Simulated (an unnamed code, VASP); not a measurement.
Ru: VASP beside the unnamed code

The input POSCAR:

```
Ru
1.0
    2.7061557017      0.0000000000      0.0000000000
   -1.3530778508      2.3435995843      0.0000000000
    0.0000000000      0.0000000000      4.2551733744
Ru
2
Direct
    0.3333333333      0.6666666667      0.2500000000
    0.6666666667      0.3333333333      0.7500000000
```

Contents of INCAR.step1:

```
SYSTEM = Ru
PREC = Accurate
ENCUT = 550
ISMEAR = -1
SIGMA = 0.05
LREAL = .FALSE.
LASPH = .TRUE.
NELM = 200
ISPIN = 2
MAGMOM = 1 1
LMAXMIX = 4
NBANDS = 25
GGA = PE
ALGO = Normal
EDIFF = 1E-5
LWAVE = .TRUE.
LCHARG = .FALSE.
GGA_COMPAT = .FALSE.
```

The input INCAR.step2:

```
SYSTEM = Ru
PREC = Accurate
ENCUT = 550
EDIFF = 1E-6
ISMEAR = -1
SIGMA = 0.05
LREAL = .FALSE.
LASPH = .TRUE.
NELM = 200
ALGO = Normal
ISIF = 2
LWAVE = .FALSE.
LCHARG = .FALSE.
ISPIN = 2
MAGMOM = 1 1
LORBIT = 11
LMAXMIX = 4
METAGGA = R2SCAN
LMIXTAU = .TRUE.
NBANDS = 25
ISTART = 1
GGA_COMPAT = .FALSE.
```

Contents of KPOINTS:

```
Automatic mesh
0
G
  22 22 12
  0 0 0
```

Input for the unnamed code:

```yaml
crystal:
  lattice:
    - [2.7061557017, 0.0, 0.0]
    - [-1.3530778508, 2.3435995843, 0.0]
    - [0.0, 0.0, 4.2551733744]
  atoms:
    - { symbol: Ru, position: [0.3333333333, 0.6666666667, 0.25], spin: 1.0 }
    - { symbol: Ru, position: [0.6666666667, 0.3333333333, 0.75], spin: 1.0 }
hamiltonian:
  xc: r2scan
  pseudopotentials:
    kind: paw
    paw:
      Ru: "pseudopotentials/Ru.paw"
basis:
  ecutwfc: 500
  fft_grid_basis: typed
kpoints:
  mp_grid: { grid: [22, 22, 12], shift: [0, 0, 0] }
magnetization:
  spin_polarized: true
scf:
  occupations: { method: fermi_dirac, width: 0.05 }
```

Alike in both runs: task single point; functional r2SCAN; k mesh 22 × 22 × 12; occupations fermi-dirac, width 0.05 eV; collinear spin.

|  | VASP | unnamed code |
| --- | --- | --- |
| version | VASP 6.6.1 | unnamed code |
| potentials or method | VASP PAW PBE potentials, release 64 (Ru_pv) | plane waves (500 eV) with PAW, scalar-relativistic |
| plane-wave cutoff (eV) | 550 | 500 |
| valence electrons in the cell | 28 | 32 |

```tsv
	VASP	unnamed code	unnamed code less VASP
net moment per atom (μB)	0.00	0.00	0.000
```

VASP's potentials were made for PBE, not for r2SCAN. With one functional, cell and mesh, what is left measures potentials, basis and numerics. VASP's potentials hold 28 valence electrons a cell and the unnamed code's 32, so a difference there can come from the potentials and not from the codes. The unnamed code's warnings: seeded moment not kept, stability check not made.
